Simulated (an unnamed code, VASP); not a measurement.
# BaY2 in VASP and in the unnamed code

```xyz
6
Lattice="6.3838 0.0000 0.0000 0.0000 6.3838 0.0000 0.0000 0.0000 6.2094" Properties=species:S:1:pos:R:3 pbc="T T T"
Ba    0.0000    0.0000    0.0000
Ba    3.1919    3.1919    3.1047
Y     2.0970    2.0970    0.0000
Y     1.0949    5.2889    3.1047
Y     4.2868    4.2868    0.0000
Y     5.2889    1.0949    3.1047
```

Alike in both runs: functional PBE; k mesh 6 × 6 × 6; occupations gaussian, width 0.1 eV; no spin polarisation.

The unnamed code relaxed the structure, and its values are those at the end. VASP's run is a single point on that final structure, the one shown.

|  | VASP | unnamed code |
| --- | --- | --- |
| version | VASP 6.6.1 | unnamed code |
| potentials or method | VASP PAW PBE potentials, release 64 (Ba_sv, Y_sv) | scalar-relativistic, plane waves, PAW |
| plane-wave cutoff (eV) | 500 | 420 |
| valence electrons in the cell | 64 | 64 |

The unnamed code gave:

```
gap on the k mesh at the Fermi level (eV) : none
pressure (GPa)                            : 0.0
rms of the force components (eV/Å)        : 0.006
```

**Question.** Which values does VASP return?

**Answer.** gap on the k mesh at the Fermi level (eV): none; pressure (GPa): 0.2; rms of the force components (eV/Å): 0.029.

A gap of «none» marks a metal or a gap that the smearing closes.

Spin-orbit coupling is off throughout.

Time and hardware:

|  | VASP | unnamed code |
| --- | --- | --- |
| wall time | not given | 78 s |
| run on | 4 cores (one MPI rank each) | 1 thread |
| processor | Intel Xeon Platinum 8559C (Emerald Rapids) | Arm Neoverse V2 |
| launch command | `mpirun -np 4 vasp_std > vasp.out` | `dft run input.yaml --threads 1 --pin off --max-ram 2560MiB --backend cpu --events-out ev --progress --plain --runs-dir out` |

Each time is that of a single run on a host shared with other jobs, which can slow it. The unnamed code's time covers its whole relaxation, of 3 steps. The unnamed code was a development build.
